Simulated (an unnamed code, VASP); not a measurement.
**ScSb2P3: VASP beside the unnamed code**

File INCAR:

```
ALGO = Normal
EDIFF = 1E-6
ENCUT = 520
GGA = PE
ISIF = 2
ISMEAR = 0
LASPH = T
LCHARG = F
LREAL = F
LWAVE = F
NBANDS = 27
NELM = 100
PREC = Accurate
SIGMA = 0.1
```

File KPOINTS:

```
k-points
0
Gamma
  6 6 4
```

POSCAR

```
ScSb2P3
1.0
    5.4333929500      0.0000000000      0.0000000000
   -2.7166964700      4.7054563200      0.0000000000
    0.0000000000      0.0000000000      6.4051615400
Sc Sb P
1 2 3
Direct
    0.0000000000      0.0000000000      0.5000000000
    0.3333333300      0.6666666700      0.0000000000
    0.6666666700      0.3333333300      0.0000000000
    0.3333333300      0.6666666700      0.5000000000
    0.6666666700      0.3333333300      0.5000000000
    0.0000000000      0.0000000000      0.0000000000
```

Input for the unnamed code:

```yaml
crystal:
  lattice:
    - [5.43339295, 0.0, 0.0]
    - [-2.71669647, 4.70545632, 0.0]
    - [0.0, 0.0, 6.40516154]
  atoms:
    - { symbol: Sc, position: [0.0, 0.0, 0.5] }
    - { symbol: Sb, position: [0.33333333, 0.66666667, 0.0] }
    - { symbol: Sb, position: [0.66666667, 0.33333333, 0.0] }
    - { symbol: P, position: [0.33333333, 0.66666667, 0.5] }
    - { symbol: P, position: [0.66666667, 0.33333333, 0.5] }
    - { symbol: P, position: [0.0, 0.0, 0.0] }
basis:
  ecutwfc: 420
kpoints:
  mp_grid: { grid: [6, 6, 4] }
hamiltonian:
  xc: pbe
scf:
  occupations: { method: gaussian, width: 0.1 }
  lower_state_search: "off"
output:
  forces: true
  stress: true
  eigenvalues: true
```

Alike in both runs: task single point; functional PBE; k mesh 6 × 6 × 4; occupations gaussian, width 0.1 eV; no spin polarisation.

|  | VASP | unnamed code |
| --- | --- | --- |
| version | VASP 6.6.1 | unnamed code |
| potentials or method | VASP PAW PBE potentials, release 64 (Sc_sv, Sb, P) | scalar-relativistic, plane waves, PAW |
| plane-wave cutoff (eV) | 520 | 420 |
| valence electrons in the cell | 36 | 56 |

The unnamed code gave:

* gap on the k mesh at the Fermi level (eV): none
* pressure (GPa): -11.1
* traceless stress, the component that is largest in VASP (GPa): -3.43

What did VASP give for the same quantities?

gap on the k mesh at the Fermi level (eV): none; pressure (GPa): -11.2; traceless stress, the component that is largest in VASP (GPa): -3.42.

A gap of «none» marks a metal or a gap that the smearing closes. VASP's potentials hold 36 valence electrons a cell and the unnamed code's 56, so a difference there can come from the potentials and not from the codes.

Neither program's run includes spin-orbit coupling.

Cost of the runs:

- unnamed code: 4.6 s of wall time on 1 thread of an AMD EPYC 7R43 (Zen 3), started by `dft run input.yaml --threads 1 --pin off --max-ram 2560MiB --backend cpu --events-out ev --progress --plain --runs-dir out`.

Each time is that of a single run on a shared host, so it is rough. A time includes anything else that the run computed. The unnamed code was a development build.
